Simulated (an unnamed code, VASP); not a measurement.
Two plane-wave programs on H6Os

```
CELL_PARAMETERS angstrom
0.00000 3.72761 3.72761
3.72761 0.00000 3.72761
3.72761 3.72761 0.00000
ATOMIC_POSITIONS crystal
H 0.75000 0.25000 0.25000
H 0.25000 0.75000 0.75000
H 0.25000 0.75000 0.25000
H 0.75000 0.25000 0.75000
H 0.25000 0.25000 0.75000
H 0.75000 0.75000 0.25000
Os 0.00000 0.00000 0.00000
```

Change from the starting cell: ordered vacancies on the cation sites of rhenium trioxide (Fm-3m, No. 225).

Alike in both runs: task relaxation of cell and atoms; functional PBE; k mesh 4 × 4 × 4; occupations gaussian, width 0.1 eV; no spin polarisation.

```csv
,VASP,unnamed code
version,VASP 6.6.1,unnamed code
potentials or method,"VASP PAW PBE potentials, release 64 (H, Os), cutoff 600 eV","scalar-relativistic, plane waves, PAW"
valence electrons in the cell,14,22
```

VASP gave:

- gap on the k mesh at the Fermi level, each at its own relaxed structure (eV): none
- relaxed volume (Å³/atom): 6.58
- relaxed cell length with the largest relative difference (Å): 4.023

Q: Which values does the unnamed code return?

A: gap on the k mesh at the Fermi level, each at its own relaxed structure (eV): none; relaxed volume (Å³/atom): 6.58; relaxed cell length with the largest relative difference (Å): 4.024.

A gap of «none» marks a metal or a gap that the smearing closes. VASP's potentials hold 14 valence electrons a cell and the unnamed code's 22, so a difference there can come from the potentials and not from the codes.

The k mesh is coarse, so the values compare programs but aren't converged. Spin-orbit coupling is off throughout. Noted on VASP's run: the volume moved by over 15 %.

Run times:

- unnamed code: 8 s of wall time on 1 thread of an Arm Neoverse V2, started by `dft run input.yaml --threads 1 --pin off --max-ram 2048MiB --backend cpu --events-out ev --progress --plain --runs-dir out`.

Each time is that of a single run on a shared host, so it is rough. The unnamed code's time covers its whole relaxation, of 8 steps. The unnamed code was a development build.
